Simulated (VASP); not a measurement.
Wanted: the native input for a VASP 6.6.1 run.

| Quantity | Value |
| --- | --- |
| Task | single point |
| Functional | r2SCAN |
| Potentials or basis | VASP PAW PBE potentials, release 64 (Sr_sv, Bi_d) |
| Cutoff | 550 eV |
| k mesh | 5 × 5 × 5, shifted |
| Occupations | methfessel-paxton, width 0.0175 eV |
| Spin | no spin polarisation |
| Dipole correction | no |
| Further INCAR settings | ALGO = Normal; EDIFF = 1e-06; NBANDS = 27 |

The system is SrBi2.

```
CELL_PARAMETERS angstrom
-0.05036 3.46409 3.48243
3.40677 -0.02504 3.45711
3.45168 3.48369 -0.06995
ATOMIC_POSITIONS crystal
Sr 0.01813 0.98657 0.97925
Bi 0.23648 0.26505 0.22740
Bi 0.75023 0.77266 0.71360
```

The input as run:

POSCAR

```
SrBi2
1.0
   -0.0503590000      3.4640920000      3.4824300000
    3.4067690000     -0.0250430000      3.4571140000
    3.4516790000      3.4836860000     -0.0699530000
Sr Bi
1 2
Direct
    0.0181340000      0.9865720000      0.9792500000
    0.2364790000      0.2650540000      0.2274050000
    0.7502290000      0.7726640000      0.7135960000
```

INCAR.step1

```
PREC = Accurate
ENCUT = 550
ISMEAR = 1
SIGMA = 0.0175
LREAL = False
LASPH = True
NELM = 120
NBANDS = 27
GGA = PE
ALGO = Normal
EDIFF = 1E-5
LWAVE = True
LCHARG = False
GGA_COMPAT = False
```

INCAR.step2

```
PREC = Accurate
ENCUT = 550
EDIFF = 1E-6
ISMEAR = 1
SIGMA = 0.0175
LREAL = False
LASPH = True
NELM = 120
ALGO = Normal
ISIF = 2
LWAVE = False
LCHARG = True
METAGGA = R2SCAN
LMIXTAU = True
LELF = True
LVHAR = True
NBANDS = 27
ISTART = 1
GGA_COMPAT = False
```

KPOINTS

```
Automatic mesh
0
Gamma
  5 5 5
  0 0.5 0.5
```

Potentials or basis: VASP PAW PBE potentials, release 64 (Sr_sv, Bi_d).

Command:

```console
$ cat potpaw_PBE.64/Sr_sv/POTCAR potpaw_PBE.64/Bi_d/POTCAR > POTCAR
$ cp INCAR.step1 INCAR
$ mpirun -np 1 vasp_std > vasp.out
$ cp INCAR.step2 INCAR
$ mpirun -np 1 vasp_std > vasp.out
```

It gave:

```yaml
Pressure: 21.0 GPa
Largest_force: 1.520 eV/Å
Band_gap_on_the_k_mesh: zero (bands 20 and 21 overlap by 1.93 eV)
```

Caveat: the cell stands under pressure; the PAW data sets were made with another functional, which shifts forces and pressure a little; spin-orbit coupling is left out, which moves the levels of the heavy elements.

Wall time 14 min on 1 thread of Intel(R) Xeon(R) Platinum 8375C CPU @ 2.90GHz (Ice Lake) (shared host), peak memory 0.34 GiB.
